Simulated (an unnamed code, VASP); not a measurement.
InAs in VASP and in the unnamed code

Contents of INCAR:

```
SYSTEM = InAs
ALGO = Normal ; EDIFF = 1E-6
EDIFFG = -0.005 ; ENCUT = 600
GGA = PE ; IBRION = 2
ISIF = 3 ; ISMEAR = -1
LASPH = .TRUE. ; LCHARG = .FALSE.
LREAL = .FALSE. ; LWAVE = .FALSE.
NELM = 100 ; NSW = 60
PREC = Accurate ; SIGMA = 0.05
```

File KPOINTS:

```
k-points
0
G
  13 13 13
  0 0 0
```

The input POSCAR:

```
InAs
1.0
    0.0000000000      2.7338947002      2.7338947002
    2.7338947002      0.0000000000      2.7338947002
    2.7338947002      2.7338947002      0.0000000000
In As
1 1
Direct
    0.0000000000      0.0000000000      0.0000000000
    0.5000000000      0.5000000000      0.5000000000
```

Input for the unnamed code:

```yaml
crystal:
  lattice:
    - [0.0, 2.7338947002, 2.7338947002]
    - [2.7338947002, 0.0, 2.7338947002]
    - [2.7338947002, 2.7338947002, 0.0]
  atoms:
    - { symbol: In, position: [0.0, 0.0, 0.0] }
    - { symbol: As, position: [0.5, 0.5, 0.5] }
kpoints:
  mp_grid: { grid: [13, 13, 13] }
scf:
  occupations: { method: fermi_dirac, width: 0.05 }
hamiltonian:
  xc: pbe
  pseudopotentials: { kind: paw }
output:
  forces: true
  stress: true
  write_density: true
  write_potential: true
  elf: true
  volumetric_format: npy
relax:
  f_tol: 0.005
  max_steps: 40
  cell: {}
```

Alike in both runs: task relaxation of cell and atoms; functional PBE; k mesh 13 × 13 × 13; occupations fermi-dirac, width 0.05 eV; no spin polarisation.

|  | VASP | unnamed code |
| --- | --- | --- |
| version | VASP 6.6.1 | unnamed code |
| potentials or method | VASP PAW PBE potentials, release 64 (In_d, As) | PAW with the unnamed code's default frozen-core files, scalar-relativistic |
| plane-wave cutoff (eV) | 600 | 420 |
| valence electrons in the cell | 18 | 28 |

```csv
,VASP,unnamed code,unnamed code less VASP
relaxed volume (Å³/atom),23.78,23.76,-0.016
relaxed length of the cell vector where the two differ most in proportion (Å),4.067,4.066,-0.0009
```

VASP's potentials hold 18 valence electrons a cell and the unnamed code's 28, so a difference there can come from the potentials and not from the codes.

Noted on VASP's run: the volume moved by over 15 %.

Cost of the runs:

- unnamed code: 6.2 s of wall time on 1 thread of an AMD EPYC 9R45 (Zen 5), started by `dft run input.yaml --threads 1 --pin off --max-ram 3584MiB --backend cpu --events-out ev --progress --plain --runs-dir out`.

Each run was timed once on a host shared with other jobs, which can slow it. The unnamed code's time covers its whole relaxation, of 5 steps. The unnamed code was a development build.
